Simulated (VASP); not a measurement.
# HfTe2 in VASP: single point with PBE+D3(BJ)

Aim: the single point of HfTe2 with PBE+D3(BJ).

All numbers are computed with VASP 6.6.1; they aren't measurements. Logs are shortened: lines on timing, memory, paths and dates and some standing lists are left out, and cuts for length are marked.

## Step 1: The cell of the first run

The cell holds a slab with vacuum, 3 atoms: a = 3.905 Å, b = 3.905 Å, c = 19.090 Å, α = 90.00°, β = 90.00°, γ = 120.00°.

## Step 2: Single point, PBE+D3(BJ)

File INCAR:

```
SYSTEM = HfTe2
PREC = Accurate ; ENCUT = 400
EDIFF = 1E-6 ; ISMEAR = 0
SIGMA = 0.1 ; LREAL = .False.
LASPH = .True. ; NELM = 120
ALGO = Normal ; ISIF = 2
LWAVE = .False. ; LCHARG = .False.
LDIPOL = .True. ; IDIPOL = 3
DIPOL = 0.5 0.5 0.304 ; GGA = PE
IVDW = 12 ; NBANDS = 18
GGA_COMPAT = .False. ; NELMDL = -8
```

File KPOINTS:

```
regular mesh
0
Gamma
  9 9 1
  0 0 0
```

File POSCAR:

```
HfTe2
1.0
    3.9048272384      0.0000000000      0.0000000000
   -1.9524136192      3.3816795858      0.0000000000
    0.0000000000      0.0000000000     19.0899895951
Hf Te
1 2
Direct
    0.0000000000      0.0000000000      0.3035619673
    0.3333333333      0.6666666667      0.3975900331
    0.6666666667      0.3333333333      0.2095339015
```

Potentials or basis: VASP PAW PBE potentials, release 64 (Hf_pv, Te).

On the command line:

```console
> cat potpaw_PBE.64/Hf_pv/POTCAR potpaw_PBE.64/Te/POTCAR > POTCAR
> mpirun -np 1 vasp_std > vasp.out
```

OUTCAR:

```text
SYSTEM = HfTe2
   PREC = Accurate
   ENCUT = 400
   EDIFF = 1E-6
   ISMEAR = 0
   LREAL = .False.
   LASPH = .True.
   NELM = 120
   ISIF = 2
   GGA = PE
   IVDW = 12
   NELMDL = -8
 IVDW          = 12

 ion  position               nearest neighbor table
   1  0.000  0.000  0.304-   3 2.88   2 2.88   3 2.88   2 2.88   3 2.88   2 2.88
   2  0.333  0.667  0.398-   1 2.88   1 2.88   1 2.88
   3  0.667  0.333  0.210-   1 2.88   1 2.88   1 2.88

  LATTYP: Found a hexagonal cell.
 ALAT       =     3.9048272384
 C/A-ratio  =     4.8888179757

  Lattice vectors:

 A1 = (   3.9048272384,   0.0000000000,   0.0000000000)
 A2 = (  -1.9524136192,   3.3816795858,   0.0000000000)
 A3 = (   0.0000000000,   0.0000000000,  19.0899895951)

Analysis of symmetry for initial positions (statically):
=====================================================================
 Subroutine PRICEL returns:
 Original cell was already a primitive cell.

 Routine SETGRP: Setting up the symmetry group for a
 hexagonal supercell.

 Subroutine GETGRP returns: Found 12 space group operations
 (whereof  6 operations were pure point group operations)
 out of a pool of 24 trial point group operations.

The static configuration has the point symmetry C_3v.
 The point group associated with its full space group is D_3d.

Analysis of symmetry for dynamics (positions and initial velocities):
=====================================================================
 Subroutine PRICEL returns:
 Original cell was already a primitive cell.

 Routine SETGRP: Setting up the symmetry group for a
 hexagonal supercell.

 Subroutine GETGRP returns: Found 12 space group operations
 (whereof  6 operations were pure point group operations)
 out of a pool of 24 trial point group operations.

The dynamic configuration has the point symmetry C_3v.
 The point group associated with its full space group is D_3d.

 Subroutine INISYM returns: Found 12 space group operations
 (whereof  6 operations are pure point group operations),
 and found     1 'primitive' translations

----------------------------------------------------------------------------------------

                                     Primitive cell

  volume of cell :     252.0809

  direct lattice vectors                    reciprocal lattice vectors
     3.904827238  0.000000000  0.000000000     0.256093276  0.147855522  0.000000000
    -1.952413619  3.381679586  0.000000000     0.000000000  0.295711044  0.000000000
     0.000000000  0.000000000 19.089989595     0.000000000  0.000000000  0.052383475

  length of vectors
     3.904827238  3.904827238 19.089989595     0.295711044  0.295711044  0.052383475

  position of ions in fractional coordinates (direct lattice)
     0.000000000  0.000000000  0.303561967
     0.333333333  0.666666667  0.397590033
     0.666666667  0.333333333  0.209533902

  ion indices of the primitive-cell ions
   primitive index   ion index
                 1           1
                 2           2
                 3           3

----------------------------------------------------------------------------------------

 KPOINTS: regular mesh

Automatic generation of k-mesh.
 Grid dimensions read from file:
 generate k-points for:    9    9    1

 Generating k-lattice:

  Cartesian coordinates                     Fractional coordinates (reciprocal lattice)
     0.028454808  0.016428391  0.000000000     0.111111111  0.000000000  0.000000000
     0.000000000  0.032856783  0.000000000     0.000000000  0.111111111  0.000000000
     0.000000000  0.000000000  0.052383475     0.000000000  0.000000000  1.000000000

  Length of vectors
     0.032856783  0.032856783  0.052383475

  Shift w.r.t. Gamma in fractional coordinates (k-lattice)
     0.000000000  0.000000000  0.000000000

 Subroutine IBZKPT returns following result:
 ===========================================

 Found     12 irreducible k-points:

 Following reciprocal coordinates:
            Coordinates               Weight
  0.000000  0.000000  0.000000      1.000000
  0.111111  0.000000  0.000000      6.000000
  0.222222  0.000000  0.000000      6.000000
  0.333333 -0.000000  0.000000      6.000000
  0.444444  0.000000  0.000000      6.000000
  0.111111  0.111111  0.000000      6.000000
  0.222222  0.111111  0.000000     12.000000
  0.333333  0.111111  0.000000     12.000000
  0.444444  0.111111  0.000000      6.000000
  0.222222  0.222222  0.000000      6.000000
  0.333333  0.222222  0.000000     12.000000
  0.333333  0.333333  0.000000      2.000000
   k-points           NKPTS =     12   k-points in BZ     NKDIM =     12   number of bands    NBANDS=     18
   number of dos      NEDOS =    301   number of ions     NIONS =      3
   total plane-waves  NPLWV =  98784
   dimension x,y,z NGX =    28 NGY =   28 NGZ =  126
   dimension x,y,z NGXF=    56 NGYF=   56 NGZF=  252
   ions per type =               1   2
   NGX,Y,Z   is equivalent  to a cutoff of  11.92, 11.92, 10.97 a.u.
   NGXF,Y,Z  is equivalent  to a cutoff of  23.84, 23.84, 21.95 a.u.
 SYSTEM =  HfTe2
   PREC   = accura    normal or accurate (medium, high low for compatibility)
   ISTART =      0    job   : 0-new  1-cont  2-samecut
   ICHARG =      2    charge: 1-file 2-atom 10-const
   ISPIN  =      1    spin polarized calculation?
   LNONCOLLINEAR =      F non collinear calculations
   LSORBIT =      F    spin-orbit coupling
   LASPH  =      T    aspherical Exc in radial PAW
   ENCUT  =  400.0 eV  29.40 Ry    5.42 a.u.   6.37  6.37 31.13*2*pi/ulx,y,z
   NELM   =    120;   NELMIN=  2; NELMDL= -8     # of ELM steps
   EDIFF  = 0.1E-05   stopping-criterion for ELM
   LREAL  =      F    real-space projection
   EDIFFG = 0.1E-04   stopping-criterion for IOM
   NSW    =      0    number of steps for IOM
   IBRION =     -1    ionic relax: 0-MD 1-quasi-New 2-CG
   NFREE  =      0    steps in history (QN), initial steepest desc. (CG)
   ISIF   =      2    stress and relaxation
   ISYM   =      2    0-nonsym 1-usesym 2-fastsym
   POTIM  = 0.5000    time-step for ionic-motion
   TEBEG  =    0.0;   TEEND  =   0.0 temperature during run
   PSTRESS=    0.0 pullay stress
   NELECT =      22.0000    total number of electrons
   NUPDOWN=      -1.0000    fix difference up-down
   EMIN   =  10.00;   EMAX   =-10.00  energy-range for DOS
   EFERMI =   0.00;   METHOD = LEGACY
   ISMEAR =     0;   SIGMA  =   0.10  broadening in eV -4-tet -1-fermi 0-gaus
   EFERMI_NEDOS =   21; number of points for ismear=-14 and -15
   IALGO  =     38    algorithm
   IMIX   =      4    mixing-type and parameters
     AMIX     =   0.40;   BMIX     =  1.00
     AMIX_MAG =   1.60;   BMIX_MAG =  1.00
  volume/ion in A,a.u.               =      84.03       567.04
  Fermi-wavevector in a.u.,A,eV,Ry     =   0.726166  1.372254  7.174578  0.527317
  Thomas-Fermi vector in A             =   1.817070
   LORBIT       =      0    0 simple, 1 ext, 2 COOP (PROOUT), +10 PAW based schemes
   GGA     = PE    functional components
   LHFCALC =     F    Hartree Fock is set to
   AEXX    =    0.0000 exact exchange contribution
   IVDW    =    12    specifies the selected vdW correction
   LEPSILON=     F    determine dielectric tensor
   LRPA    =     F    only Hartree local field effects (RPA)
 non-spin polarized calculation
 Gauss-broadening in eV      SIGMA  =   0.10
  energy-cutoff  :      400.00
  volume of cell :      252.08
 maximum number of plane-waves:      4611
 NGX is ok and might be reduce to    28
   NGX = 13   NGY = 13   NGZ = 63

 dipolmoment           0.000000      0.000000      0.000185 electrons x Angstroem

 number of electron      22.0000002 magnetization

 dipolmoment           0.000000      0.000000     -0.000002 electrons x Angstroem

 Free energy of the ion-electron system (eV)
  ---------------------------------------------------
  ext. energy  EPLUGINS =         0.00000000
  ---------------------------------------------------
  free energy    TOTEN  =       -18.65147200 eV

  energy without entropy =      -18.64380391  energy(sigma->0) =      -18.64763795

 E-fermi :  -1.0971     XC(G=0):  -3.9766

 val. band max:       -1.1023698028   @ k =   0.4444   0.0000   0.0000
 cond. band min:      -0.9477496112   @ k =   0.3333  -0.0000   0.0000
 fundamental gap:      0.1546201915
 Fermi energy:        -1.0970804810

 k-point     1 :       0.0000    0.0000    0.0000
  band No.  band energies     occupation
      1     -32.5653      2.00000
      2     -32.5653      2.00000
      3     -32.5608      2.00000
      4     -13.0904      2.00000
      5     -12.1074      2.00000
      6      -5.6496      2.00000
[... 10 lines left out ...]
     17       3.1439      0.00000
     18       3.3291      0.00000

 k-point     2 :       0.1111    0.0000    0.0000
  band No.  band energies     occupation
      1     -32.5746      2.00000
      2     -32.5674      2.00000
      3     -32.5588      2.00000
      4     -12.9583      2.00000
      5     -12.0558      2.00000
      6      -5.4927      2.00000
[... 10 lines left out ...]
     17       3.1351      0.00000
     18       3.5630      0.00000

 k-point     3 :       0.2222    0.0000    0.0000
  band No.  band energies     occupation
      1     -32.5981      2.00000
      2     -32.5729      2.00000
      3     -32.5536      2.00000
      4     -12.5937      2.00000
      5     -11.9168      2.00000
      6      -5.0933      2.00000
[... 10 lines left out ...]
     17       3.7408      0.00000
     18       4.0706      0.00000

 k-point     4 :       0.3333   -0.0000    0.0000
  band No.  band energies     occupation
      1     -32.6246      2.00000
      2     -32.5791      2.00000
      3     -32.5477      2.00000
      4     -12.1138      2.00000
      5     -11.7309      2.00000
      6      -5.2712      2.00000
[... 10 lines left out ...]
     17       3.2550      0.00000
     18       4.2594      0.00000

 k-point     5 :       0.4444    0.0000    0.0000
  band No.  band energies     occupation
      1     -32.6418      2.00000
      2     -32.5831      2.00000
      3     -32.5438      2.00000
      4     -11.7912      2.00000
      5     -11.5345      2.00000
      6      -6.0217      2.00000
[... 10 lines left out ...]
     17       3.4198      0.00000
     18       3.8770      0.00000

 k-point     6 :       0.1111    0.1111    0.0000
  band No.  band energies     occupation
      1     -32.5901      2.00000
      2     -32.5721      2.00000
      3     -32.5551      2.00000
      4     -12.7091      2.00000
      5     -11.9606      2.00000
      6      -5.2046      2.00000
[... 10 lines left out ...]
     17       3.5730      0.00000
     18       3.9702      0.00000

 k-point     7 :       0.2222    0.1111    0.0000
  band No.  band energies     occupation
      1     -32.6132      2.00000
      2     -32.5799      2.00000
      3     -32.5496      2.00000
      4     -12.2778      2.00000
      5     -11.8009      2.00000
      6      -4.9055      2.00000
[... 10 lines left out ...]
     17       4.1962      0.00000
     18       4.3288      0.00000

 k-point     8 :       0.3333    0.1111    0.0000
  band No.  band energies     occupation
      1     -32.6332      2.00000
      2     -32.5868      2.00000
      3     -32.5447      2.00000
      4     -11.8482      2.00000
      5     -11.6170      2.00000
      6      -5.6052      2.00000
[... 10 lines left out ...]
     17       3.5848      0.00000
     18       4.4207      0.00000

 k-point     9 :       0.4444    0.1111    0.0000
  band No.  band energies     occupation
      1     -32.6410      2.00000
      2     -32.5895      2.00000
      3     -32.5428      2.00000
      4     -11.7015      2.00000
      5     -11.4844      2.00000
      6      -6.0097      2.00000
[... 10 lines left out ...]
     17       3.7630      0.00000
     18       4.3865      0.00000

 k-point    10 :       0.2222    0.2222    0.0000
  band No.  band energies     occupation
      1     -32.6258      2.00000
      2     -32.5922      2.00000
      3     -32.5451      2.00000
      4     -11.8668      2.00000
      5     -11.6566      2.00000
      6      -5.1840      2.00000
[... 10 lines left out ...]
     17       4.1521      0.00000
     18       4.8143      0.00000

 k-point    11 :       0.3333    0.2222    0.0000
  band No.  band energies     occupation
      1     -32.6318      2.00000
      2     -32.6025      2.00000
      3     -32.5422      2.00000
      4     -11.5983      2.00000
      5     -11.5104      2.00000
      6      -5.5905      2.00000
[... 10 lines left out ...]
     17       4.0353      0.00000
     18       4.7076      0.00000

 k-point    12 :       0.3333    0.3333    0.0000
  band No.  band energies     occupation
      1     -32.6200      2.00000
      2     -32.6200      2.00000
      3     -32.5412      2.00000
      4     -11.4809      2.00000
      5     -11.4809      2.00000
      6      -5.3052      2.00000
[... 10 lines left out ...]
     17       3.6617      0.00000
     18       5.5543      0.00000

------------------------ aborting loop because EDIFF is reached ----------------------------------------

 vacuum level on the upper side and lower side of the slab       (xc-potential included)        -0.131        -0.132

 Edisp (eV)   -0.91451

 E8    (eV) :    -0.4656

  FORCE on cell =-STRESS in cart. coord.  units (eV):
  Direction    XX          YY          ZZ          XY          YZ          ZX
  --------------------------------------------------------------------------------------
  -------------------------------------------------------------------------------------
  Total      -0.00111    -0.00111    -0.19805    -0.00000     0.00000     0.00000
  in kB      -0.00707    -0.00707    -1.25876    -0.00000     0.00000     0.00000
  external pressure =       -0.42 kB  Pullay stress =        0.00 kB

 VOLUME and BASIS-vectors are now :
 -----------------------------------------------------------------------------
  energy-cutoff  :      400.00
  volume of cell :      252.08
      direct lattice vectors                 reciprocal lattice vectors
     3.904827238  0.000000000  0.000000000     0.256093276  0.147855522  0.000000000
    -1.952413619  3.381679586  0.000000000     0.000000000  0.295711044  0.000000000
     0.000000000  0.000000000 19.089989595     0.000000000  0.000000000  0.052383475

 POSITION                                       TOTAL-FORCE (eV/Angst)
 -----------------------------------------------------------------------------------
      0.00000      0.00000      5.79499        -0.000000     -0.000000     -0.000000
     -0.00000      2.25445      7.58999         0.000000     -0.000000     -0.046799
      1.95241      1.12723      4.00000        -0.000000      0.000000      0.046799
 -----------------------------------------------------------------------------------
    total drift:                                0.000000      0.000000     -0.000030

  FREE ENERGIE OF THE ION-ELECTRON SYSTEM (eV)
  ---------------------------------------------------
  free  energy   TOTEN  =       -19.5659794596 eV

  energy  without entropy=      -19.5583113723  energy(sigma->0) =      -19.56214542

 vacuum level on the upper side and lower side of the slab         3.561         3.560
```

It took 57 s on 1 thread of Intel Xeon Platinum 8559C (Emerald Rapids), shared host; peak memory 0.31 GiB.

What came out:

```
Free energy                : -19.5660 eV
Largest force              : 0.047 eV/Å
Band gap on the k mesh     : zero (band 11 reaches -0.57 eV, above the bottom of band 12 at -1.10 eV)
Dispersion energy per atom : -0.305 eV
```

Forces in eV/Å, atoms in the order of the input:
```
Hf   0.000  0.000  0.000
Te   0.000  0.000 -0.047
Te   0.000  0.000  0.047
```

Caveat: spin-orbit coupling is left out, which moves the levels of the heavy elements.
